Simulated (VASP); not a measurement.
# La (P6_3/mmc) in VASP: notebook, part 2 of 2

VASP 6.6.1. The steps go on from the part before.

## (3) Single point, PBE, collinear spin (34.68 Å³/atom)

This run uses another cell than the first one, of 34.68 Å³/atom.

File INCAR:

```
SYSTEM = La
PREC = Accurate
ENCUT = 520
EDIFF = 1E-6
ISMEAR = -1
SIGMA = 0.05
LREAL = .FALSE.
LASPH = .TRUE.
NELM = 150
ALGO = Normal
ISIF = 2
LWAVE = .FALSE.
LCHARG = .TRUE.
ISPIN = 2
MAGMOM = 1 1
LORBIT = 11
LMAXMIX = 6
GGA = PE
LELF = .TRUE.
LVHAR = .TRUE.
NBANDS = 22
```

File KPOINTS:

```
regular mesh
0
G
  16 16 9
  0 0 0
```

File POSCAR:

```
La
1.0
    3.6754291463      0.0000000000      0.0000000000
   -1.8377145732      3.1830150106      0.0000000000
    0.0000000000      0.0000000000      5.9291652687
La
2
Direct
    0.3333333333      0.6666666667      0.2500000000
    0.6666666667      0.3333333333      0.7500000000
```

Potentials or basis: VASP PAW PBE potentials, release 64 (La).

Run with:

```console
$ cat potpaw_PBE.64/La/POTCAR > POTCAR
$ mpirun -np 1 vasp_std > vasp.out
```

OUTCAR:

```text
SYSTEM = La
   PREC = Accurate
   ENCUT = 520
   EDIFF = 1E-6
   ISMEAR = -1
   LREAL = .FALSE.
   LASPH = .TRUE.
   NELM = 150
   ISIF = 2
   ISPIN = 2
   LORBIT = 11
   GGA = PE

 ion  position               nearest neighbor table
   1  0.333  0.667  0.250-   2 3.65   2 3.65   2 3.65   2 3.65   2 3.65   2 3.65
   2  0.667  0.333  0.750-   1 3.65   1 3.65   1 3.65   1 3.65   1 3.65   1 3.65

  LATTYP: Found a hexagonal cell.
 ALAT       =     3.6754291463
 C/A-ratio  =     1.6131899250

  Lattice vectors:

 A1 = (   3.6754291463,   0.0000000000,   0.0000000000)
 A2 = (  -1.8377145732,   3.1830150106,   0.0000000000)
 A3 = (   0.0000000000,   0.0000000000,   5.9291652687)

Analysis of symmetry for initial positions (statically):
=====================================================================
 Subroutine PRICEL returns:
 Original cell was already a primitive cell.

 Routine SETGRP: Setting up the symmetry group for a
 hexagonal supercell.

 Subroutine GETGRP returns: Found 24 space group operations
 (whereof 12 operations were pure point group operations)
 out of a pool of 24 trial point group operations.

The static configuration has the point symmetry D_3d.
 The point group associated with its full space group is D_6h.

Analysis of symmetry for dynamics (positions and initial velocities):
=====================================================================
 Subroutine PRICEL returns:
 Original cell was already a primitive cell.

 Routine SETGRP: Setting up the symmetry group for a
 hexagonal supercell.

 Subroutine GETGRP returns: Found 24 space group operations
 (whereof 12 operations were pure point group operations)
 out of a pool of 24 trial point group operations.

The dynamic configuration has the point symmetry D_3d.
[... 152 lines left out ...]

 number of electron      22.0000002 magnetization       0.0007415

 Free energy of the ion-electron system (eV)
  ---------------------------------------------------
  ext. energy  EPLUGINS =         0.00000000
  ---------------------------------------------------
  free energy    TOTEN  =        -9.68106189 eV

  energy without entropy =       -9.64852047  energy(sigma->0) =       -9.66479118

 E-fermi :   8.5256     XC(G=0):  -9.8423

 val. band max:        8.5246489689   @ k =   0.3750   0.2500   0.2222
 cond. band min:       8.5297569307   @ k =   0.2500   0.1875   0.4444
 fundamental gap:      0.0051079618
 Fermi energy:         8.5255599885

 spin component 1

 k-point     1 :       0.0000    0.0000    0.0000
  band No.  band energies     occupation
      1     -24.2445      1.00000
      2     -23.9765      1.00000
      3      -8.7811      1.00000
      4      -7.3343      1.00000
      5      -7.3343      1.00000
      6      -7.1080      1.00000
[... 589 lines left out ...]
     21      10.7216      0.00000
     22      10.7558      0.00000

 [... further k-points ...]

 spin component 2

 k-point     1 :       0.0000    0.0000    0.0000
  band No.  band energies     occupation
      1     -24.2445      1.00000
      2     -23.9764      1.00000
      3      -8.7810      1.00000
      4      -7.3342      1.00000
      5      -7.3342      1.00000
      6      -7.1079      1.00000
[... 589 lines left out ...]
     21      10.7215      0.00000
     22      10.7557      0.00000

 [... further k-points ...]

------------------------ aborting loop because EDIFF is reached ----------------------------------------

  FORCE on cell =-STRESS in cart. coord.  units (eV):
  Direction    XX          YY          ZZ          XY          YZ          ZX
  --------------------------------------------------------------------------------------
  -------------------------------------------------------------------------------------
  Total        1.0019116      1.0019116      1.1557474     -0.0000000      0.0000000      0.0000000
  in kB       23.1419360     23.1419360     26.6952009     -0.0000000      0.0000000      0.0000000
  external PRESSURE =      24.3263576 kB  Pullay stress =       0.0000000 kB

 VOLUME and BASIS-vectors are now :
 -----------------------------------------------------------------------------
  energy-cutoff  :      520.00
  volume of cell :       69.36
      direct lattice vectors                 reciprocal lattice vectors
     3.675429146  0.000000000  0.000000000     0.272077072  0.157083771  0.000000000
    -1.837714573  3.183015011  0.000000000     0.000000000  0.314167541  0.000000000
     0.000000000  0.000000000  5.929165269     0.000000000  0.000000000  0.168657805

 POSITION                                       TOTAL-FORCE (eV/Angst)
 -----------------------------------------------------------------------------------
     -0.00000      2.12201      1.48229         0.000000      0.000000      0.000000
      1.83771      1.06101      4.44687        -0.000000      0.000000      0.000000
 -----------------------------------------------------------------------------------
    total drift:                               -0.000000      0.000000     -0.000000

  FREE ENERGIE OF THE ION-ELECTRON SYSTEM (eV)
  ---------------------------------------------------
  free  energy   TOTEN  =        -9.6810618919 eV

  energy  without entropy=       -9.6485204682  energy(sigma->0) =       -9.66479118

 total charge

# of ion       s       p       d       f       tot
--------------------------------------------------
    1        2.071   5.545   0.941   0.095   8.652
    2        2.071   5.545   0.941   0.095   8.652
--------------------------------------------------
tot          4.142  11.089   1.882   0.191  17.304

 magnetization (x)

# of ion       s       p       d       f       tot
--------------------------------------------------
    1       -0.000   0.000   0.000   0.000   0.000
    2       -0.000   0.000   0.000   0.000   0.000
--------------------------------------------------
tot         -0.000   0.000   0.000   0.000   0.000
```

OSZICAR:

```text
N       E                     dE             d eps       ncg     rms          rms(c)
DAV:   1     0.248139223528E+03    0.24814E+03   -0.78504E+03 13496   0.141E+03
DAV:   2     0.241318123427E+02   -0.22401E+03   -0.21684E+03 16864   0.253E+02
DAV:   3    -0.662057898292E+01   -0.30752E+02   -0.29323E+02 20088   0.114E+02
DAV:   4    -0.929007670724E+01   -0.26695E+01   -0.26261E+01 26228   0.284E+01
DAV:   5    -0.948852434828E+01   -0.19845E+00   -0.19803E+00 22872   0.766E+00    0.475E+00
DAV:   6    -0.963226252047E+01   -0.14374E+00   -0.52948E-01 25634   0.397E+00    0.209E+00
DAV:   7    -0.965909532487E+01   -0.26833E-01   -0.66937E-02 22992   0.157E+00    0.119E+00
DAV:   8    -0.967400542570E+01   -0.14910E-01   -0.55673E-02 25422   0.171E+00    0.372E-01
DAV:   9    -0.967638160084E+01   -0.23762E-02   -0.67884E-03 23872   0.546E-01    0.222E-01
DAV:  10    -0.967682239077E+01   -0.44079E-03   -0.65342E-04 24396   0.145E-01    0.219E-01
DAV:  11    -0.967777023853E+01   -0.94785E-03   -0.78847E-04 22368   0.151E-01    0.195E-01
DAV:  12    -0.968115536613E+01   -0.33851E-02   -0.17899E-02 19682   0.762E-01    0.162E-01
DAV:  13    -0.968104155452E+01    0.11381E-03   -0.17254E-03 26010   0.297E-01    0.614E-02
DAV:  14    -0.968105607609E+01   -0.14522E-04   -0.18725E-04 24214   0.917E-02    0.183E-02
DAV:  15    -0.968106017726E+01   -0.41012E-05   -0.28585E-05 25216   0.388E-02    0.590E-03
DAV:  16    -0.968106158420E+01   -0.14069E-05   -0.54522E-06 23438   0.143E-02    0.239E-03
DAV:  17    -0.968106189190E+01   -0.30770E-06   -0.11595E-06 14354   0.923E-03
   1 F= -.96810619E+01 E0= -.96647912E+01  d E =-.325414E-01  mag=    -0.0002
```

stdout:

```text
POSCAR found type information on POSCAR La
 POSCAR found :  1 types and       2 ions
 scaLAPACK will be used
 LDA part: xc-table for (Slater+PW92), standard interpolation
 POSCAR, INCAR and KPOINTS ok, starting setup
 FFT: planning ... GRIDC
 FFT: planning ... GRID_SOFT
 FFT: planning ... GRID
 WAVECAR not read
 entering main loop
```

Run time: 16 min. Hardware: 1 thread of Intel Xeon 8481C, shared host; peak memory 0.48 GiB.

Results:

```
Free energy                                           : -9.6811 eV
Pressure                                              : 2.4 GPa
Band gap on the k mesh                                : zero (filled and empty bands overlap)
Net moment                                            : 0.00 μB per cell
Valence electrons inside the program's atomic spheres : La 8.65
```

Caveat: spin-orbit coupling is left out, which moves the levels of the heavy elements.

The gap in the log of VASP goes by the Fermi energy; the results here count the filled bands.